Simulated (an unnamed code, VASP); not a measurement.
**Two plane-wave programs on LuC**

The input POSCAR:

```
LuC
1.0
    0.0000000000      2.6291647261      2.6291647261
    2.6291647261      0.0000000000      2.6291647261
    2.6291647261      2.6291647261      0.0000000000
Lu C
1 1
Direct
    0.0000000000      0.0000000000      0.0000000000
    0.2500000000      0.2500000000      0.2500000000
```

Contents of INCAR.step1:

```
SYSTEM = LuC
PREC = Accurate
ENCUT = 520
ISMEAR = 0
SIGMA = 0.05
LREAL = .FALSE.
LASPH = .TRUE.
NELM = 60
NBANDS = 22
GGA = PE
ALGO = Normal
EDIFF = 1E-4
LWAVE = .TRUE.
LCHARG = .FALSE.
```

File INCAR.step2:

```
SYSTEM = LuC
PREC = Accurate
ENCUT = 520
EDIFF = 1E-7
ISMEAR = 0
SIGMA = 0.05
LREAL = .FALSE.
LASPH = .TRUE.
NELM = 60
ALGO = Normal
ISIF = 2
LWAVE = .FALSE.
LCHARG = .TRUE.
METAGGA = R2SCAN
LMIXTAU = .TRUE.
LELF = .TRUE.
LVHAR = .TRUE.
NBANDS = 22
ISTART = 1
```

KPOINTS

```
Automatic mesh
0
G
  12 12 12
  0 0 0
```

Input for the unnamed code:

```yaml
crystal:
  lattice:
    - [0.0, 2.6291647261, 2.6291647261]
    - [2.6291647261, 0.0, 2.6291647261]
    - [2.6291647261, 2.6291647261, 0.0]
  atoms:
    - { symbol: Lu, position: [0.0, 0.0, 0.0] }
    - { symbol: C, position: [0.25, 0.25, 0.25] }
basis:
  ecutwfc: 500
  ecutrho_ratio: 4
kpoints:
  mp_grid: { grid: [12, 12, 12] }
hamiltonian:
  xc: r2scan
scf:
  occupations: { method: gaussian, width: 0.05 }
output:
  forces: true
  stress: true
  eigenvalues: true
```

Alike in both runs: task single point; functional r2SCAN; k mesh 12 × 12 × 12; occupations gaussian, width 0.05 eV; no spin polarisation.

```csv
,VASP,unnamed code
version,VASP 6.6.1,unnamed code
potentials or method,"VASP PAW PBE potentials, release 64 (Lu, C)","scalar-relativistic, plane waves, PAW"
plane-wave cutoff (eV),520,500
valence electrons in the cell,29,29
```

The unnamed code gave:

- gap on the k mesh at the Fermi level (eV): none
- pressure (GPa): 0.0

Task: What did VASP give for the same quantities?

Result: gap on the k mesh at the Fermi level (eV): none; pressure (GPa): 1.0.

VASP's potentials were made for PBE, not for r2SCAN. A gap of «none» marks a metal or a gap that the smearing closes.

Spin-orbit coupling is off throughout.

Run times:

|  | unnamed code | VASP |
| --- | --- | --- |
| wall time | 6 s | not given |
| run on | 2 threads | 1 core |
| processor | Arm Neoverse V2 | Intel Xeon Platinum 8488C (Sapphire Rapids) |
| launch command | `dft run input.yaml --threads 2 --pin off --max-ram 2662MiB --backend cpu --events-out ev --progress --plain --runs-dir out` | `mpirun -np 1 vasp_std > vasp.out` |

Each time is that of a single run on a shared host, so it is rough. A time includes anything else that the run computed. The unnamed code was a development build.
